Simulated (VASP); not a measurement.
TaBeB, 3 atoms in the cell. Symmetry: P-6m2, No. 187, hexagonal system. Conventional cell: a = 3.250 Å, b = 3.250 Å, c = 3.246 Å, α = 90.00°, β = 90.00°, γ = 120.00°. Within 3.3 Å of Ta (site symmetry -6m2) lie 6 B at 2.48 Å and 6 Be at 2.48 Å and 8 Ta at 3.25 Å. Be (site symmetry -6m2) has 3 B at 1.88 Å and 6 Ta at 2.48 Å within 2.5 Å. B (site symmetry -6m2) has 3 Be at 1.88 Å and 6 Ta at 2.48 Å within 2.5 Å. 

- Program: VASP 6.6.1
- Task: single point
- Functional: r2SCAN
- Potentials or basis: VASP PAW PBE potentials, release 64 (Ta_pv, Be, B)
- Cutoff: 660 eV
- k mesh: 8 × 8 × 7
- Occupations: methfessel-paxton, width 0.1 eV
- Spin: no spin polarisation
- Dipole correction: no
- Further INCAR settings: ALGO = Normal; EDIFF = 1e-06; NBANDS = 15

Potentials or basis: VASP PAW PBE potentials, release 64 (Ta_pv, Be, B).

Launch:

```console
$ cat potpaw_PBE.64/Ta_pv/POTCAR potpaw_PBE.64/Be/POTCAR potpaw_PBE.64/B/POTCAR > POTCAR
$ cp INCAR.step1 INCAR
$ mpirun -np 1 vasp_std > vasp.out
$ cp INCAR.step2 INCAR
$ mpirun -np 1 vasp_std > vasp.out
```

Hardware: 1 thread of Intel(R) Xeon(R) Processor (Emerald Rapids), with other jobs on the host.

Question: Estimate the wall time of this run.

Answer: Run time: 60 s on 1 thread of Intel(R) Xeon(R) Processor (Emerald Rapids) (shared host), peak memory 0.19 GiB. Counts: k points 40.
